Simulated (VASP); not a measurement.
Here is a VASP 6.6.1 calculation.

INCAR

```
SYSTEM = Zn4SiN
PREC = Accurate
ENCUT = 520
EDIFF = 1E-6
ISMEAR = 0
SIGMA = 0.1
LREAL = .False.
LASPH = .True.
NELM = 150
ALGO = Normal
ISIF = 2
LWAVE = .False.
LCHARG = .False.
ISPIN = 2
MAGMOM = 0 0 0 0 0 1
LORBIT = 11
GGA = PE
NBANDS = 42
```

Contents of KPOINTS:

```
regular mesh
0
Gamma
  4 4 4
  0 0 0
```

The input POSCAR:

```
Zn4SiN
1.0
    4.0202562200      0.0000000000      0.0000000000
    0.0000000000      4.0202562200      0.0000000000
    0.0000000000      0.0000000000      5.6977205900
Zn Si N
4 1 1
Direct
    0.5000000000      0.0000000000      0.7565800000
    0.0000000000      0.5000000000      0.2434200000
    0.5000000000      0.0000000000      0.2434200000
    0.0000000000      0.5000000000      0.7565800000
    0.5000000000      0.5000000000      0.5000000000
    0.0000000000      0.0000000000      0.0000000000
```

Potentials or basis: VASP PAW PBE potentials, release 64 (Zn, Si, N).

Run with:

```bash
$ cat potpaw_PBE.64/Zn/POTCAR potpaw_PBE.64/Si/POTCAR potpaw_PBE.64/N/POTCAR > POTCAR
$ mpirun -np 1 vasp_std > vasp.out
```

Task: Estimate the net moment.

Result: 0.00 μB per cell.

Task: Predict the largest force.

Result: 0.554 eV/Å.

Forces in eV/Å, atoms in the order of the input:
```
Zn   0.000  0.000  0.554
Zn   0.000  0.000 -0.554
Zn   0.000  0.000 -0.554
Zn   0.000  0.000  0.554
Si   0.000  0.000  0.000
N    0.000  0.000  0.000
```

Caveat: the k points lie up to 0.39 Å⁻¹ apart.

A run of the PBE single point behind this (6 atoms in its input) needed 2 min (wall time) on one MPI rank of Intel Xeon 8481C. The host was shared with other jobs.
